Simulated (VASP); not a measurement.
# Al6N (I4/mmm) in VASP: further runs, part 2 of 2

VASP 6.6.1.

**3. Single point, PBE**

This run uses another cell than the first one, of 23.81 Å³/atom.

The input, INCAR:

```
SYSTEM = Al6N
ALGO = Normal ; EDIFF = 1E-6
ENCUT = 600 ; GGA = PE
GGA_COMPAT = .FALSE. ; ISIF = 2
ISMEAR = 0 ; LASPH = .TRUE.
LCHARG = .FALSE. ; LREAL = .FALSE.
LWAVE = .FALSE. ; NBANDS = 20
NELM = 120 ; PREC = Accurate
SIGMA = 0.2
```

The input, KPOINTS:

```
k-points
0
G
  4 4 4
  0 0 0
```

The input, POSCAR:

```
Al6N
1.0
   -3.0141914477      3.0141914477      4.5870901759
    3.0141914477     -3.0141914477      4.5870901759
    3.0141914477      3.0141914477     -4.5870901759
Al N
6 1
Direct
    0.7500000000      0.2500000000      0.5000000000
    0.2500000000      0.7500000000      0.5000000000
    0.5000000000      0.2053888559      0.7053888559
    0.5000000000      0.7946111441      0.2946111441
    0.2053888559      0.5000000000      0.7053888559
    0.7946111441      0.5000000000      0.2946111441
    0.0000000000      0.0000000000      0.0000000000
```

Potentials or basis: VASP PAW PBE potentials, release 64 (Al, N).

Started as:

```console
> cat potpaw_PBE.64/Al/POTCAR potpaw_PBE.64/N/POTCAR > POTCAR
> mpirun -np 1 vasp_std > vasp.out
```

OUTCAR:

```text
SYSTEM = Al6N
   EDIFF = 1E-6
   ENCUT = 600
   GGA = PE
   ISIF = 2
   ISMEAR = 0
   LASPH = .TRUE.
   LREAL = .FALSE.
   NELM = 120
   PREC = Accurate

 ion  position               nearest neighbor table
   1  0.750  0.250  0.500-   3 2.61   4 2.61   5 2.61   6 2.61
   2  0.250  0.750  0.500-   3 2.61   4 2.61   5 2.61   6 2.61
   3  0.500  0.205  0.705-   4 2.48   6 2.51   5 2.51   1 2.61   2 2.61
   4  0.500  0.795  0.295-   3 2.48   6 2.51   5 2.51   2 2.61   1 2.61
   5  0.205  0.500  0.705-   6 2.48   3 2.51   4 2.51   1 2.61   2 2.61
   6  0.795  0.500  0.295-   5 2.48   4 2.51   3 2.51   2 2.61   1 2.61
   7  0.000  0.000  0.000-

  LATTYP: Found a body centered tetragonal cell.
 ALAT       =     6.0283828954
 C/A-ratio  =     1.5218310633

  Lattice vectors:

 A1 = (  -3.0141914477,   3.0141914477,   4.5870901759)
 A2 = (   3.0141914477,  -3.0141914477,   4.5870901759)
 A3 = (   3.0141914477,   3.0141914477,  -4.5870901759)

Analysis of symmetry for initial positions (statically):
=====================================================================
 Subroutine PRICEL returns:
 Original cell was already a primitive cell.

 Routine SETGRP: Setting up the symmetry group for a
 body centered tetragonal supercell.

 Subroutine GETGRP returns: Found 16 space group operations
 (whereof 16 operations were pure point group operations)
 out of a pool of 16 trial point group operations.

The static configuration has the point symmetry D_4h.

Analysis of symmetry for dynamics (positions and initial velocities):
=====================================================================
 Subroutine PRICEL returns:
 Original cell was already a primitive cell.

 Routine SETGRP: Setting up the symmetry group for a
 body centered tetragonal supercell.

 Subroutine GETGRP returns: Found 16 space group operations
 (whereof 16 operations were pure point group operations)
 out of a pool of 16 trial point group operations.

The dynamic configuration has the point symmetry D_4h.

 Subroutine INISYM returns: Found 16 space group operations
 (whereof 16 operations are pure point group operations),
 and found     1 'primitive' translations

----------------------------------------------------------------------------------------

                                     Primitive cell

  volume of cell :     166.7013

  direct lattice vectors                    reciprocal lattice vectors
    -3.014191448  3.014191448  4.587090176     0.000000000  0.165881965  0.109001563
     3.014191448 -3.014191448  4.587090176     0.165881965  0.000000000  0.109001563
     3.014191448  3.014191448 -4.587090176     0.165881965  0.165881965  0.000000000

  length of vectors
     6.261956280  6.261956280  6.261956280     0.198489715  0.198489715  0.234592525

  position of ions in fractional coordinates (direct lattice)
     0.750000000  0.250000000  0.500000000
     0.250000000  0.750000000  0.500000000
     0.500000000  0.205388856  0.705388856
     0.500000000  0.794611144  0.294611144
     0.205388856  0.500000000  0.705388856
     0.794611144  0.500000000  0.294611144
     0.000000000  0.000000000  0.000000000

  ion indices of the primitive-cell ions
   primitive index   ion index
[... 40 lines left out ...]
  0.500000  0.250000  0.000000     16.000000
 -0.250000  0.250000  0.000000      4.000000
  0.500000  0.500000  0.000000      2.000000
  0.250000  0.250000  0.250000      2.000000
 -0.250000  0.250000  0.250000      4.000000
  0.500000  0.500000  0.250000      4.000000
 -0.250000  0.500000  0.250000      8.000000
 -0.250000 -0.250000  0.250000      2.000000
  0.500000  0.500000  0.500000      1.000000
   k-points           NKPTS =     13   k-points in BZ     NKDIM =     13   number of bands    NBANDS=     20
   number of dos      NEDOS =    301   number of ions     NIONS =      7
   total plane-waves  NPLWV = 125000
   dimension x,y,z NGX =    50 NGY =   50 NGZ =   50
   dimension x,y,z NGXF=   100 NGYF=  100 NGZF=  100
   ions per type =               6   1
   NGX,Y,Z   is equivalent  to a cutoff of  13.27, 13.27, 13.27 a.u.
   NGXF,Y,Z  is equivalent  to a cutoff of  26.55, 26.55, 26.55 a.u.
 SYSTEM =  Al6N
   PREC   = accura    normal or accurate (medium, high low for compatibility)
   ISTART =      0    job   : 0-new  1-cont  2-samecut
   ICHARG =      2    charge: 1-file 2-atom 10-const
   ISPIN  =      1    spin polarized calculation?
   LNONCOLLINEAR =      F non collinear calculations
   LSORBIT =      F    spin-orbit coupling
   LASPH  =      T    aspherical Exc in radial PAW
   ENCUT  =  600.0 eV  44.10 Ry    6.64 a.u.  12.51 12.51 12.51*2*pi/ulx,y,z
   NELM   =    120;   NELMIN=  2; NELMDL= -5     # of ELM steps
   EDIFF  = 0.1E-05   stopping-criterion for ELM
   LREAL  =      F    real-space projection
   EDIFFG = 0.1E-04   stopping-criterion for IOM
   NSW    =      0    number of steps for IOM
   IBRION =     -1    ionic relax: 0-MD 1-quasi-New 2-CG
   NFREE  =      0    steps in history (QN), initial steepest desc. (CG)
   ISIF   =      2    stress and relaxation
   ISYM   =      2    0-nonsym 1-usesym 2-fastsym
   POTIM  = 0.5000    time-step for ionic-motion
   TEBEG  =    0.0;   TEEND  =   0.0 temperature during run
   PSTRESS=    0.0 pullay stress
   NELECT =      23.0000    total number of electrons
   NUPDOWN=      -1.0000    fix difference up-down
   EMIN   =  10.00;   EMAX   =-10.00  energy-range for DOS
   EFERMI =   0.00;   METHOD = LEGACY
   ISMEAR =     0;   SIGMA  =   0.20  broadening in eV -4-tet -1-fermi 0-gaus
   EFERMI_NEDOS =   21; number of points for ismear=-14 and -15
   IALGO  =     38    algorithm
   IMIX   =      4    mixing-type and parameters
     AMIX     =   0.40;   BMIX     =  1.00
     AMIX_MAG =   1.60;   BMIX_MAG =  1.00
  volume/ion in A,a.u.               =      23.81       160.71
  Fermi-wavevector in a.u.,A,eV,Ry     =   0.845937  1.598588  9.736447  0.715609
  Thomas-Fermi vector in A             =   1.961204
   LORBIT       =      0    0 simple, 1 ext, 2 COOP (PROOUT), +10 PAW based schemes
   GGA     = PE    functional components
   LHFCALC =     F    Hartree Fock is set to
   AEXX    =    0.0000 exact exchange contribution
   IVDW    =     0    specifies the selected vdW correction
   LEPSILON=     F    determine dielectric tensor
   LRPA    =     F    only Hartree local field effects (RPA)
 non-spin polarized calculation
 Gauss-broadening in eV      SIGMA  =   0.20
  energy-cutoff  :      600.00
  volume of cell :      166.70
 maximum number of plane-waves:      5595
   NGX = 25   NGY = 25   NGZ = 25

 number of electron      23.0000000 magnetization

 Free energy of the ion-electron system (eV)
  ---------------------------------------------------
  ext. energy  EPLUGINS =         0.00000000
  ---------------------------------------------------
  free energy    TOTEN  =       -21.70098940 eV

  energy without entropy =      -21.58446415  energy(sigma->0) =      -21.64272678

 E-fermi :   3.1021     XC(G=0):  -8.4010

 val. band max:        3.0792789526   @ k =  -0.2500   0.5000   0.2500
 cond. band min:       3.1117041405   @ k =   0.5000   0.5000   0.5000
 fundamental gap:      0.0324251879
 Fermi energy:         3.1021301365

 k-point     1 :       0.0000    0.0000    0.0000
  band No.  band energies     occupation
      1      -8.4870      2.00000
      2      -5.3290      2.00000
      3      -2.2329      2.00000
      4      -1.3324      2.00000
      5      -0.3855      2.00000
      6      -0.3649      2.00000
[... 288 lines left out ...]
     19       7.0696      0.00000
     20       7.0704      0.00000

------------------------ aborting loop because EDIFF is reached ----------------------------------------

  FORCE on cell =-STRESS in cart. coord.  units (eV):
  Direction    XX          YY          ZZ          XY          YZ          ZX
  --------------------------------------------------------------------------------------
  -------------------------------------------------------------------------------------
  Total        0.1490116      0.1490116      0.3474209      0.0000000     -0.0000000      0.0000000
  in kB        1.4321610      1.4321610      3.3390856      0.0000000     -0.0000000      0.0000000
  external PRESSURE =       2.0678025 kB  Pullay stress =       0.0000000 kB

 VOLUME and BASIS-vectors are now :
 -----------------------------------------------------------------------------
  energy-cutoff  :      600.00
  volume of cell :      166.70
      direct lattice vectors                 reciprocal lattice vectors
    -3.014191448  3.014191448  4.587090176     0.000000000  0.165881965  0.109001563
     3.014191448 -3.014191448  4.587090176     0.165881965  0.000000000  0.109001563
     3.014191448  3.014191448 -4.587090176     0.165881965  0.165881965  0.000000000

 POSITION                                       TOTAL-FORCE (eV/Angst)
 -----------------------------------------------------------------------------------
      0.00000      3.01419      2.29355        -0.000000     -0.000000      0.000000
      3.01419      0.00000      2.29355        -0.000000     -0.000000     -0.000000
      1.23816      3.01419      0.00000         0.010611     -0.000000      0.000000
      1.77603     -0.00000      4.58709        -0.010611     -0.000000     -0.000000
      3.01419      1.23816      0.00000        -0.000000      0.010611      0.000000
     -0.00000      1.77603      4.58709        -0.000000     -0.010611     -0.000000
      0.00000      0.00000      0.00000        -0.000000     -0.000000      0.000000
 -----------------------------------------------------------------------------------
    total drift:                               -0.000000      0.000000     -0.000000

  FREE ENERGIE OF THE ION-ELECTRON SYSTEM (eV)
  ---------------------------------------------------
  free  energy   TOTEN  =       -21.7009894042 eV

  energy  without entropy=      -21.5844641503  energy(sigma->0) =      -21.64272678
```

Wall time 57 s (1 thread of Intel Xeon 8481C, shared host); peak memory 0.34 GiB.

What came out:

- Free energy: -21.7010 eV
- Pressure: 0.2 GPa
- Largest force: 0.011 eV/Å
- Band gap on the k mesh: zero (an odd number of electrons rules out a gap without spin polarisation)

Forces on the atoms (eV/Å):
```
Al   0.000  0.000  0.000
Al   0.000  0.000  0.000
Al   0.011  0.000  0.000
Al  -0.011  0.000  0.000
Al   0.000  0.011  0.000
Al   0.000 -0.011  0.000
N    0.000  0.000  0.000
```

**4. Single point, PBE**

This run uses another cell than the first one, of 17.80 Å³/atom.

The input, INCAR:

```
SYSTEM = Al6N
PREC = Accurate
ENCUT = 600
EDIFF = 1E-6
ISMEAR = 0
SIGMA = 0.2
LREAL = .FALSE.
LASPH = .TRUE.
NELM = 120
ALGO = Normal
ISIF = 2
LWAVE = .FALSE.
LCHARG = .FALSE.
GGA = PE
NBANDS = 20
GGA_COMPAT = .FALSE.
```

The input, KPOINTS:

```
regular mesh
0
G
  5 5 5
  0 0 0
```

The input, POSCAR:

```
Al6N
1.0
   -2.7161706179      2.7161706179      4.2232134207
    2.7161706179     -2.7161706179      4.2232134207
    2.7161706179      2.7161706179     -4.2232134207
Al N
6 1
Direct
    0.7616912559      0.7616912559      0.5233825118
    0.2383087441      0.2383087441      0.4766174882
    0.7616912559      0.2383087441      0.0000000000
    0.2383087441      0.7616912559      0.0000000000
    0.2346727031      0.2346727031      0.0000000000
    0.7653272969      0.7653272969      0.0000000000
    0.5000000000      0.5000000000      0.0000000000
```

Started as:

```console
> cat potpaw_PBE.64/Al/POTCAR potpaw_PBE.64/N/POTCAR > POTCAR
> mpirun -np 1 vasp_std > vasp.out
```

Wall time 2.1 min (1 thread of AMD EPYC (Zen 3), shared host); peak memory 0.28 GiB.

The run converged. Its results:

- Free energy: -29.1434 eV
- Pressure: 0.3 GPa
- Largest force: 0.062 eV/Å
- Band gap on the k mesh: zero (an odd number of electrons rules out a gap without spin polarisation)

Forces in eV/Å, atoms in the order of the input:
```
Al  -0.044 -0.044  0.000
Al   0.044  0.044  0.000
Al   0.044 -0.044  0.000
Al  -0.044  0.044  0.000
Al   0.000  0.000  0.017
Al   0.000  0.000 -0.017
N    0.000  0.000  0.000
```

Stress tensor (GPa, compression positive):
```
 0.64  0.00  0.00
 0.00  0.64  0.00
 0.00  0.00 -0.30
```

Levels at points of the mesh, in eV from the Fermi level:
```csv
k point,band 8,band 9,band 10,band 11,band 12,band 13,band 14,band 15
"(0.00, 0.00, 0.00)",-2.96,-2.96,-2.60,-2.60,-2.47,-1.24,0.00,1.16
```

**5. Summary**

| cell | k mesh | gap on the mesh (eV) | pressure (GPa) | largest force (eV/Å) |
| --- | --- | --- | --- | --- |
| a = 6.026 Å, angles 105.4, 105.4, 117.9°, 7 atoms, atomic positions A | 4 × 4 × 4 | none | 0.2 | 0.01 |
| a = 6.262 Å, angles 122.5, 122.5, 85.8°, 7 atoms, atomic positions B | 4 × 4 × 4 | none | 0.2 | 0.01 |
| a = 5.709 Å, angles 123.2, 123.2, 84.6°, 7 atoms, atomic positions C | 5 × 5 × 5 | none | 0.3 | 0.06 |

Alike in all rows: task single point; level PBE; potentials or basis VASP PAW PBE potentials, release 64 (Al, N); no spin polarisation; cutoff (eV) 600; smearing gaussian 0.2 eV.

Total energies depend on the potentials used, so only differences within one code and one set of settings carry meaning.

The gap in the log of VASP goes by the Fermi energy; the results here count the filled bands.